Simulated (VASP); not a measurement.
# AlP (F-43m) in VASP: notebook, part 2 of 2

VASP 6.6.1.

### 4 Single point, r2SCAN

This run uses another cell than the first one, of 19.84 Å³/atom.

Contents of POSCAR:

```
AlP
1.0
    0.0000000000      2.7072075025      2.7072075025
    2.7072075025      0.0000000000      2.7072075025
    2.7072075025      2.7072075025      0.0000000000
P Al
1 1
Direct
    0.7500000000      0.7500000000      0.7500000000
    0.0000000000      0.0000000000      0.0000000000
```

Contents of INCAR.step1:

```
SYSTEM = AlP
PREC = Accurate
ENCUT = 550
ISMEAR = -1
SIGMA = 0.05
LREAL = .False.
LASPH = .True.
NELM = 120
NBANDS = 11
GGA = PE
ALGO = Normal
EDIFF = 1E-5
LWAVE = .True.
LCHARG = .False.
GGA_COMPAT = .False.
```

Contents of INCAR.step2:

```
SYSTEM = AlP
PREC = Accurate
ENCUT = 550
EDIFF = 1E-6
ISMEAR = -1
SIGMA = 0.05
LREAL = .False.
LASPH = .True.
NELM = 120
ALGO = Normal
ISIF = 2
LWAVE = .False.
LCHARG = .True.
METAGGA = R2SCAN
LMIXTAU = .True.
LELF = .True.
LVHAR = .True.
NBANDS = 11
ISTART = 1
GGA_COMPAT = .False.
```

Contents of KPOINTS:

```
regular mesh
0
Gamma
  8 8 8
  0 0 0
```

Potentials or basis: VASP PAW PBE potentials, release 64 (P, Al).

Run with:

```bash
> cat potpaw_PBE.64/P/POTCAR potpaw_PBE.64/Al/POTCAR > POTCAR
> cp INCAR.step1 INCAR
> mpirun -np 1 vasp_std > vasp.out
> cp INCAR.step2 INCAR
> mpirun -np 1 vasp_std > vasp.out
```

OUTCAR:

```text
SYSTEM = AlP
   PREC = Accurate
   ENCUT = 550
   EDIFF = 1E-6
   ISMEAR = -1
   LREAL = .False.
   LASPH = .True.
   NELM = 120
   ISIF = 2
   METAGGA = R2SCAN
   ISTART = 1

 ion  position               nearest neighbor table
   1  0.750  0.750  0.750-   2 2.34   2 2.34   2 2.34   2 2.34
   2  0.000  0.000  0.000-   1 2.34   1 2.34   1 2.34   1 2.34

  LATTYP: Found a face centered cubic cell.
 ALAT       =     5.4144150050

  Lattice vectors:

 A1 = (   0.0000000000,   2.7072075025,   2.7072075025)
 A2 = (   2.7072075025,   0.0000000000,   2.7072075025)
 A3 = (   2.7072075025,   2.7072075025,   0.0000000000)

Analysis of symmetry for initial positions (statically):
=====================================================================
 Subroutine PRICEL returns:
 Original cell was already a primitive cell.

 Routine SETGRP: Setting up the symmetry group for a
 face centered cubic supercell.

 Subroutine GETGRP returns: Found 24 space group operations
 (whereof 24 operations were pure point group operations)
 out of a pool of 48 trial point group operations.

The static configuration has the point symmetry T_d .

Analysis of symmetry for dynamics (positions and initial velocities):
=====================================================================
 Subroutine PRICEL returns:
 Original cell was already a primitive cell.

 Routine SETGRP: Setting up the symmetry group for a
 face centered cubic supercell.

 Subroutine GETGRP returns: Found 24 space group operations
 (whereof 24 operations were pure point group operations)
 out of a pool of 48 trial point group operations.

The dynamic configuration has the point symmetry T_d .

 Subroutine INISYM returns: Found 24 space group operations
 (whereof 24 operations are pure point group operations),
 and found     1 'primitive' translations

----------------------------------------------------------------------------------------
[... 118 lines left out ...]
   METAGGA = R2SCAN    functional components
   LHFCALC =     F    Hartree Fock is set to
   AEXX    =    0.0000 exact exchange contribution
   IVDW    =     0    specifies the selected vdW correction
   LEPSILON=     F    determine dielectric tensor
   LRPA    =     F    only Hartree local field effects (RPA)
 non-spin polarized calculation
  energy-cutoff  :      550.00
  volume of cell :       39.68
 maximum number of plane-waves:      1211
 NGX is ok and might be reduce to    30
   NGX = 15   NGY = 15   NGZ = 15

 number of electron       7.9999999 magnetization

 Free energy of the ion-electron system (eV)
  ---------------------------------------------------
  ext. energy  EPLUGINS =         0.00000000
  ---------------------------------------------------
  free energy    TOTEN  =       -17.19741974 eV

  energy without entropy =      -17.19741974  energy(sigma->0) =      -17.19741974

 E-fermi :   5.5977     XC(G=0):  -9.7308

 val. band max:        4.6402702336   @ k =   0.0000   0.0000   0.0000
 cond. band min:       6.5024073633   @ k =   0.5000   0.5000   0.0000
 fundamental gap:      1.8621371297
 Fermi energy:         5.5976929364

 k-point     1 :       0.0000    0.0000    0.0000
  band No.  band energies     occupation
      1      -7.4987      2.00000
      2       4.6403      2.00000
      3       4.6403      2.00000
      4       4.6403      2.00000
      5       8.8765      0.00000
      6       9.6545      0.00000
      7       9.6545      0.00000
      8       9.6545      0.00000
      9      13.9785      0.00000
     10      13.9785      0.00000
     11      16.0395      0.00000
[... 309 lines left out ...]
 k-point    24 :      -0.3750    0.2500    0.1250
  band No.  band energies     occupation
      1      -5.3515      2.00000
      2      -0.7501      2.00000
      3       1.9327      2.00000
      4       3.0734      2.00000
      5       9.0297      0.00000
      6       9.6918      0.00000
      7      12.1572      0.00000
      8      13.0279      0.00000
      9      14.4580      0.00000
     10      16.9949      0.00000
     11      18.4074      0.00000

 [... further k-points ...]

------------------------ aborting loop because EDIFF is reached ----------------------------------------

  FORCE on cell =-STRESS in cart. coord.  units (eV):
  Direction    XX          YY          ZZ          XY          YZ          ZX
  --------------------------------------------------------------------------------------
  -------------------------------------------------------------------------------------
  Total        0.7703751      0.7703751      0.7703751     -0.0000000     -0.0000000     -0.0000000
  in kB       31.1041383     31.1041383     31.1041383     -0.0000000     -0.0000000     -0.0000000
  external PRESSURE =      31.1041383 kB  Pullay stress =       0.0000000 kB

 VOLUME and BASIS-vectors are now :
 -----------------------------------------------------------------------------
  energy-cutoff  :      550.00
  volume of cell :       39.68
      direct lattice vectors                 reciprocal lattice vectors
     0.000000000  2.707207503  2.707207503    -0.184692160  0.184692160  0.184692160
     2.707207503  0.000000000  2.707207503     0.184692160 -0.184692160  0.184692160
     2.707207503  2.707207503  0.000000000     0.184692160  0.184692160 -0.184692160

 POSITION                                       TOTAL-FORCE (eV/Angst)
 -----------------------------------------------------------------------------------
      4.06081      4.06081      4.06081        -0.000000     -0.000000     -0.000000
      0.00000      0.00000      0.00000         0.000000      0.000000      0.000000
 -----------------------------------------------------------------------------------
    total drift:                                0.000000      0.000000      0.000000

  FREE ENERGIE OF THE ION-ELECTRON SYSTEM (eV)
  ---------------------------------------------------
  free  energy   TOTEN  =       -17.1974197437 eV

  energy  without entropy=      -17.1974197435  energy(sigma->0) =      -17.19741974
```

OUTCAR.step1:

```text
SYSTEM = AlP
   PREC = Accurate
   ENCUT = 550
   ISMEAR = -1
   LREAL = .False.
   LASPH = .True.
[... 557 lines left out ...]
      4.06081      4.06081      4.06081        -0.000000      0.000000     -0.000000
      0.00000      0.00000      0.00000         0.000000     -0.000000      0.000000
 -----------------------------------------------------------------------------------
    total drift:                                0.000000      0.000000      0.000000

  FREE ENERGIE OF THE ION-ELECTRON SYSTEM (eV)
  ---------------------------------------------------
  free  energy   TOTEN  =       -10.3486208394 eV

  energy  without entropy=      -10.3486208339  energy(sigma->0) =      -10.34862084
```

It took 97 s on 1 thread of Intel Xeon 8259CL, shared host; peak memory 0.17 GiB.

Results:

* Free energy: -17.1974 eV
* Pressure: 3.1 GPa
* Band gap on the k mesh: 1.86 eV (least direct gap 4.09 eV)

Caveat: the cell stands under pressure; the PAW data sets were made with another functional, which shifts forces and pressure a little. A k mesh can miss the band edges.

### 5 The runs side by side

```tsv
cell	gap on the mesh (eV)	pressure (GPa)
a = 3.776 Å, angles 60.0°, 2 atoms	1.78	7.8
a = 3.802 Å, angles 60.0°, 2 atoms	1.82	5.3
a = 3.829 Å, angles 60.0°, 2 atoms	1.86	3.1
```

Alike in all rows: task single point; level r2SCAN; potentials or basis VASP PAW PBE potentials, release 64 (P, Al); no spin polarisation; k mesh 8 × 8 × 8; cutoff (eV) 550; smearing fermi-dirac 0.05 eV.

Caveats: the cell stands under pressure; the PAW data sets were made with another functional, which shifts forces and pressure a little.

Absolute energies hang on the potentials; compare differences alone.
